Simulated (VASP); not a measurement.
# Cd12HF24 (a cell with a defect) in VASP: notebook

The runs below take Cd12HF24 (a cell with a defect) through single point, with PBE.

Everything below comes from runs of VASP 6.6.1. Logs are shortened: lines on timing, memory, paths and dates and some standing lists are left out, and cuts for length are marked.

### 1 The cell of the first run

The cell holds a defect, 37 atoms: a = 7.620 Å, b = 7.620 Å, c = 11.430 Å, α = 60.00°, β = 60.00°, γ = 60.00°.

### 2 Single point, PBE, collinear spin

The input, INCAR:

```
SYSTEM = Cd12HF24
PREC = Accurate
ENCUT = 520
EDIFF = 1E-6
ISMEAR = 0
SIGMA = 0.05
LREAL = Auto
LASPH = .TRUE.
NELM = 150
ALGO = Normal
ISIF = 2
LWAVE = .FALSE.
LCHARG = .FALSE.
ISPIN = 2
MAGMOM = 0 0 0 0 0 0 0 0 0 0 0 0 0 0 0 0.5 0 0 0.5 0 0 0.5 0.5 0 0 0 0 0.5 0 0 0.5 0 0 0.5 0 0.5 0.5
LORBIT = 11
GGA = PE
NBANDS = 184
LUSENCCL = .FALSE.
```

The input, KPOINTS:

```
regular mesh
0
G
  2 2 2
  0 0 0
```

The input, POSCAR:

```
Cd12HF24
1.0
    0.0000000000      5.3880000000      5.3880000000
    5.3880000000      0.0000000000      5.3880000000
    8.0820000000      8.0820000000      0.0000000000
Cd F H
12 24 1
Direct
    0.0008100755     -0.0000630329     -0.0002282604
    0.0000635900     -0.0009543942      0.3344707529
    0.0011323607      0.0000826828      0.6659000261
    0.0007926221      0.4992920069     -0.0001757306
    0.0008283325      0.4993760294      0.3336139833
    0.0007401271      0.4993566019      0.6667327523
    0.5003785862     -0.0003272274     -0.0001476394
    0.5005388956     -0.0002918228      0.3336471115
    0.5002663214     -0.0001197160      0.6668178398
    0.5010660362      0.5002574254     -0.0009892861
    0.5001776115      0.4991478070      0.3337949750
    0.5001061646      0.4990923115      0.6675824985
    0.1260933613      0.1248463666      0.0826392883
    0.1259454396      0.1250008027      0.4169364767
    0.1253088652      0.1248620928      0.7501557035
    0.1298231936      0.6232229070      0.0825931926
    0.1254965195      0.6234456303      0.4172469528
    0.1258488679      0.6244162252      0.7497813933
    0.6241489522      0.1287438061      0.0822379209
    0.6247348441      0.1247420995      0.4172882217
    0.6254307559      0.1246030046      0.7500773804
    0.6239354282      0.6234053261      0.0824744058
    0.6242100062      0.6231587090      0.4195430617
    0.6257356206      0.6247917235      0.7498940018
    0.3755339869      0.3737982487      0.2510066524
    0.3754802784      0.3742823330      0.5834484528
    0.3750686746      0.3743915559      0.9164271713
    0.3715218701      0.8757151248      0.2511525522
    0.3756537682      0.8748887937      0.5834726747
    0.3751593226      0.8760238965      0.9160895925
    0.8768579530      0.3707495623      0.2508766218
    0.8756088541      0.3744286540      0.5835342403
    0.8766576305      0.3744672182      0.9163332208
    0.8767147603      0.8761610161      0.2509178018
    0.8755675905      0.8744879090      0.5835429937
    0.8771795119      0.8754164586      0.9141143985
    0.7502259873      0.7497805405      0.1669512138
```

Potentials or basis: VASP PAW PBE potentials, release 64 (Cd, F, H).

The run is started by

```
$ cat potpaw_PBE.64/Cd/POTCAR potpaw_PBE.64/F/POTCAR potpaw_PBE.64/H/POTCAR > POTCAR
$ mpirun -np 1 vasp_std > vasp.out
```

OUTCAR:

```text
SYSTEM = Cd12HF24
   PREC = Accurate
   ENCUT = 520
   EDIFF = 1E-6
   ISMEAR = 0
   LREAL = Auto
   LASPH = .TRUE.
   NELM = 150
   ISIF = 2
   ISPIN = 2
   LORBIT = 11
   GGA = PE

 ion  position               nearest neighbor table
   1  0.001  1.000  1.000-  30 2.33  15 2.33  13 2.33  33 2.33  36 2.34  19 2.34  16 2.34  34 2.34

   2  0.000  0.999  0.334-  28 2.31  34 2.31  31 2.31  35 2.32  20 2.34  14 2.34  17 2.34  13 2.35

   3  0.001  0.000  0.666-  36 2.32  14 2.32  32 2.33  29 2.33  35 2.33  15 2.34  18 2.34  21 2.34
[... 41 lines left out ...]
  35  0.876  0.874  0.584-   2 2.32   3 2.33   6 2.33   9 2.33
  36  0.877  0.875  0.914-   3 2.32   4 2.34   1 2.34   7 2.34
  37  0.750  0.750  0.167-

  LATTYP: Found a face centered orthorhombic cell.
 ALAT       =     7.6197826741
 B/A-ratio  =     1.7320508076
 C/A-ratio  =     2.4494897428

  Lattice vectors:

 A1 = (   8.0820000000,   8.0820000000,   0.0000000000)
 A2 = (   2.6940000000,   8.0820000000,  -5.3880000000)
 A3 = (   0.0000000000,   5.3880000000,   5.3880000000)

Analysis of symmetry for initial positions (statically):
=====================================================================
 Subroutine PRICEL returns:
 Original cell was already a primitive cell.

 Routine SETGRP: Setting up the symmetry group for a
 face centered orthorhombic supercell.

 Subroutine GETGRP returns: Found  1 space group operations
 (whereof  1 operations were pure point group operations)
 out of a pool of  8 trial point group operations.

The static configuration has the point symmetry C_1 .

Analysis of symmetry for dynamics (positions and initial velocities):
=====================================================================
 Subroutine PRICEL returns:
 Original cell was already a primitive cell.

 Routine SETGRP: Setting up the symmetry group for a
 face centered orthorhombic supercell.

 Subroutine GETGRP returns: Found  1 space group operations
 (whereof  1 operations were pure point group operations)
 out of a pool of  8 trial point group operations.

The dynamic configuration has the point symmetry C_1 .

Analysis of structural, dynamic, and magnetic symmetry:
=====================================================================
 Subroutine PRICEL returns:
 Original cell was already a primitive cell.

 Routine SETGRP: Setting up the symmetry group for a
 face centered orthorhombic supercell.

 Subroutine GETGRP returns: Found  1 space group operations
 (whereof  1 operations were pure point group operations)
 out of a pool of  8 trial point group operations.

The overall configuration has the point symmetry C_1 .

 Subroutine INISYM returns: Found  1 space group operations
 (whereof  1 operations are pure point group operations),
 and found     1 'primitive' translations

----------------------------------------------------------------------------------------

                                     Primitive cell

  volume of cell :     469.2497

  direct lattice vectors                    reciprocal lattice vectors
     0.000000000  5.388000000  5.388000000    -0.092798812  0.092798812  0.092798812
     5.388000000  0.000000000  5.388000000     0.092798812 -0.092798812  0.092798812
     8.082000000  8.082000000  0.000000000     0.061865875  0.061865875 -0.061865875

  length of vectors
     7.619782674  7.619782674 11.429674011     0.160732258  0.160732258  0.107154838

  position of ions in fractional coordinates (direct lattice)
     0.000810075  0.999936967  0.999771740
     0.000063590  0.999045606  0.334470753
     0.001132361  0.000082683  0.665900026
     0.000792622  0.499292007  0.999824269
     0.000828332  0.499376029  0.333613983
     0.000740127  0.499356602  0.666732752
[... 29 lines left out ...]
     0.877179512  0.875416459  0.914114398
     0.750225987  0.749780540  0.166951214

  ion indices of the primitive-cell ions
   primitive index   ion index
                 1           1
                 2           2
                 3           3
                 4           4
                 5           5
                 6           6
[... 29 lines left out ...]
                36          36
                37          37

[... 26 lines left out ...]
 Following reciprocal coordinates:
            Coordinates               Weight
  0.000000  0.000000  0.000000      1.000000
  0.500000  0.000000  0.000000      1.000000
  0.000000  0.500000  0.000000      1.000000
  0.000000  0.500000  0.500000      1.000000
  0.500000  0.000000  0.500000      1.000000
  0.500000  0.500000  0.000000      1.000000
  0.000000  0.000000  0.500000      1.000000
  0.500000  0.500000  0.500000      1.000000
   k-points           NKPTS =      8   k-points in BZ     NKDIM =      8   number of bands    NBANDS=    184
   number of dos      NEDOS =    301   number of ions     NIONS =     37
   total plane-waves  NPLWV = 324000
   dimension x,y,z NGX =    60 NGY =   60 NGZ =   90
   dimension x,y,z NGXF=   120 NGYF=  120 NGZF=  180
   ions per type =              12  24   1
   NGX,Y,Z   is equivalent  to a cutoff of  13.09, 13.09, 13.09 a.u.
   NGXF,Y,Z  is equivalent  to a cutoff of  26.18, 26.18, 26.18 a.u.
 SYSTEM =  Cd12HF24
   PREC   = accura    normal or accurate (medium, high low for compatibility)
   ISTART =      0    job   : 0-new  1-cont  2-samecut
   ICHARG =      2    charge: 1-file 2-atom 10-const
   ISPIN  =      2    spin polarized calculation?
   LNONCOLLINEAR =      F non collinear calculations
   LSORBIT =      F    spin-orbit coupling
   LASPH  =      T    aspherical Exc in radial PAW
   ENCUT  =  520.0 eV  38.22 Ry    6.18 a.u.  14.17 14.17 21.25*2*pi/ulx,y,z
   NELM   =    150;   NELMIN=  2; NELMDL= -5     # of ELM steps
   EDIFF  = 0.1E-05   stopping-criterion for ELM
   LREAL  =      T    real-space projection
   EDIFFG = 0.1E-04   stopping-criterion for IOM
   NSW    =      0    number of steps for IOM
   IBRION =     -1    ionic relax: 0-MD 1-quasi-New 2-CG
   NFREE  =      0    steps in history (QN), initial steepest desc. (CG)
   ISIF   =      2    stress and relaxation
   ISYM   =      2    0-nonsym 1-usesym 2-fastsym
   POTIM  = 0.5000    time-step for ionic-motion
   TEBEG  =    0.0;   TEEND  =   0.0 temperature during run
   PSTRESS=    0.0 pullay stress
   NELECT =     313.0000    total number of electrons
   NUPDOWN=      -1.0000    fix difference up-down
   EMIN   =  10.00;   EMAX   =-10.00  energy-range for DOS
   EFERMI =   0.00;   METHOD = LEGACY
   ISMEAR =     0;   SIGMA  =   0.05  broadening in eV -4-tet -1-fermi 0-gaus
   EFERMI_NEDOS =   21; number of points for ismear=-14 and -15
   IALGO  =     38    algorithm
   IMIX   =      4    mixing-type and parameters
     AMIX     =   0.40;   BMIX     =  1.00
     AMIX_MAG =   1.60;   BMIX_MAG =  1.00
  volume/ion in A,a.u.               =      12.68        85.59
  Fermi-wavevector in a.u.,A,eV,Ry     =   1.430392  2.703048 27.837792  2.046020
  Thomas-Fermi vector in A             =   2.550242
   LORBIT       =     11    0 simple, 1 ext, 2 COOP (PROOUT), +10 PAW based schemes
   GGA     = PE    functional components
   LHFCALC =     F    Hartree Fock is set to
   AEXX    =    0.0000 exact exchange contribution
   IVDW    =     0    specifies the selected vdW correction
   LEPSILON=     F    determine dielectric tensor
   LRPA    =     F    only Hartree local field effects (RPA)
 spin polarized calculation
 Gauss-broadening in eV      SIGMA  =   0.05
  energy-cutoff  :      520.00
  volume of cell :      469.25
 maximum number of plane-waves:     12690
 NGX is ok and might be reduce to    60

 number of electron     312.9999818 magnetization       0.9999067

 Free energy of the ion-electron system (eV)
  ---------------------------------------------------
  ext. energy  EPLUGINS =         0.00000000
  ---------------------------------------------------
  free energy    TOTEN  =      -131.13488967 eV

  energy without entropy =     -131.13488967  energy(sigma->0) =     -131.13488967

 E-fermi :   0.4001     XC(G=0): -10.4698

 val. band max:        0.0884983074   @ k =   0.5000   0.5000   0.5000
 cond. band min:       1.5091347524   @ k =   0.0000   0.0000   0.0000
 fundamental gap:      1.4206364450
 Fermi energy:         0.4000958206

 spin component 1

 k-point     1 :       0.0000    0.0000    0.0000
  band No.  band energies     occupation
      1     -22.0922      1.00000
      2     -21.7921      1.00000
      3     -21.7787      1.00000
      4     -21.6537      1.00000
      5     -21.6517      1.00000
      6     -21.6147      1.00000
[... 1357 lines left out ...]
    167       5.9410      0.00000
    168       6.7546      0.00000
 Fermi energy:         0.4000958206

 spin component 2

 k-point     1 :       0.0000    0.0000    0.0000
  band No.  band energies     occupation
      1     -22.0755      1.00000
      2     -21.7755      1.00000
      3     -21.7632      1.00000
      4     -21.6216      1.00000
      5     -21.6194      1.00000
      6     -21.5990      1.00000
[... 1357 lines left out ...]
    167       6.1963      0.00000
    168       6.7582      0.00000
 [bands above 168 left out]

------------------------ aborting loop because EDIFF is reached ----------------------------------------

  FORCE on cell =-STRESS in cart. coord.  units (eV):
  Direction    XX          YY          ZZ          XY          YZ          ZX
  --------------------------------------------------------------------------------------
  -------------------------------------------------------------------------------------
  Total       19.7412589     19.7363937     19.7410286     -0.0092188      0.0070611      0.0197581
  in kB       67.4033390     67.3867275     67.4025528     -0.0314762      0.0241090      0.0674608
  external PRESSURE =      67.3975398 kB  Pullay stress =       0.0000000 kB

 VOLUME and BASIS-vectors are now :
 -----------------------------------------------------------------------------
  energy-cutoff  :      520.00
  volume of cell :      469.25
      direct lattice vectors                 reciprocal lattice vectors
     0.000000000  5.388000000  5.388000000    -0.092798812  0.092798812  0.092798812
     5.388000000  0.000000000  5.388000000     0.092798812 -0.092798812  0.092798812
     8.082000000  8.082000000  0.000000000     0.061865875  0.061865875 -0.061865875

 POSITION                                       TOTAL-FORCE (eV/Angst)
 -----------------------------------------------------------------------------------
     13.46782      8.08452      5.39203         0.001313     -0.001048     -0.003139
      8.08605      2.70354      5.38320         0.001366     -0.000290     -0.002629
      5.38225      5.38791      0.00655        -0.003391     -0.001209     -0.001845
     10.77077      8.08485      2.69446         0.004933     -0.000543      0.001958
      5.38691      2.70073      2.69510         0.001781     -0.003280     -0.001585
      8.07907      5.39252      2.69452         0.001669      0.001177      0.001790
[... 29 lines left out ...]
     12.10462     12.11412      9.44299         0.006566     -0.000388     -0.003199
      5.38912      5.39152      8.08204        -0.002061     -0.000300      0.000501
 -----------------------------------------------------------------------------------
    total drift:                               -0.003924      0.013017      0.003125

  FREE ENERGIE OF THE ION-ELECTRON SYSTEM (eV)
  ---------------------------------------------------
  free  energy   TOTEN  =      -131.1348896744 eV

  energy  without entropy=     -131.1348896744  energy(sigma->0) =     -131.13488967

 total charge

# of ion       s       p       d       tot
------------------------------------------
    1        0.232   0.196   9.689  10.117
    2        0.234   0.199   9.693  10.125
    3        0.232   0.198   9.692  10.122
    4        0.232   0.196   9.689  10.117
    5        0.232   0.196   9.689  10.117
    6        0.232   0.197   9.692  10.121
[... 29 lines left out ...]
   36        1.741   4.340   0.000   6.081
   37        0.396   0.003   0.000   0.399
--------------------------------------------------
tot         44.951 106.596 116.290 267.837

 magnetization (x)

# of ion       s       p       d       tot
------------------------------------------
    1       -0.000  -0.000   0.001   0.001
    2        0.002   0.001   0.001   0.005
    3        0.001   0.000   0.000   0.002
    4       -0.000  -0.000   0.001   0.001
    5       -0.000  -0.000   0.001   0.001
    6        0.000   0.000   0.000   0.001
[... 29 lines left out ...]
   36        0.002   0.019   0.000   0.021
   37        0.352   0.001   0.000   0.353
--------------------------------------------------
tot          0.375   0.176   0.011   0.561
```

Run time: 3.8 min. Hardware: 1 × NVIDIA H100 80GB with 1 thread of Intel Xeon 8481C, shared host; peak memory 2.1 GiB.

Results:

* Free energy: -131.1349 eV
* Pressure: 6.7 GPa
* Largest force: 0.012 eV/Å
* Band gap on the k mesh: 1.42 eV
* Net moment: 1.00 μB per cell
* Site moments: Cd +0.00, +0.01 (each value once); F +0.00, +0.02 (each value once); H +0.35 μB
* Valence electrons inside the program's atomic spheres: Cd 10.12; F 6.08; H 0.40

Forces in eV/Å, atoms in the order of the input:
```
Cd   0.001 -0.001 -0.003
Cd   0.001  0.000 -0.003
Cd  -0.003 -0.001 -0.002
Cd   0.005 -0.001  0.002
Cd   0.002 -0.003 -0.002
Cd   0.002  0.001  0.002
Cd   0.000  0.002  0.003
Cd  -0.002 -0.002 -0.002
Cd  -0.004 -0.001  0.004
Cd  -0.005 -0.001  0.002
Cd   0.001  0.000  0.006
Cd   0.001  0.000 -0.002
F    0.002  0.000 -0.002
F   -0.001  0.000  0.000
F   -0.003  0.001  0.001
F    0.005 -0.007 -0.008
F   -0.001  0.003  0.003
F    0.002 -0.001 -0.001
F   -0.003  0.009 -0.005
F    0.000  0.001 -0.005
F   -0.001  0.003  0.001
F    0.005  0.008  0.005
F   -0.007 -0.005  0.006
F    0.000  0.002 -0.001
F    0.002 -0.008  0.000
F    0.002 -0.004  0.001
F    0.000  0.003  0.000
F   -0.004  0.005  0.006
F    0.000  0.000 -0.002
F   -0.002  0.005 -0.002
F    0.005 -0.003  0.004
F    0.001  0.000  0.003
F    0.000 -0.003  0.000
F   -0.007 -0.002 -0.004
F    0.002  0.002 -0.003
F    0.007  0.000 -0.003
H   -0.002  0.000  0.001
```

Caveat: the k points lie up to 0.50 Å⁻¹ apart.

[end of part 1 of 2]
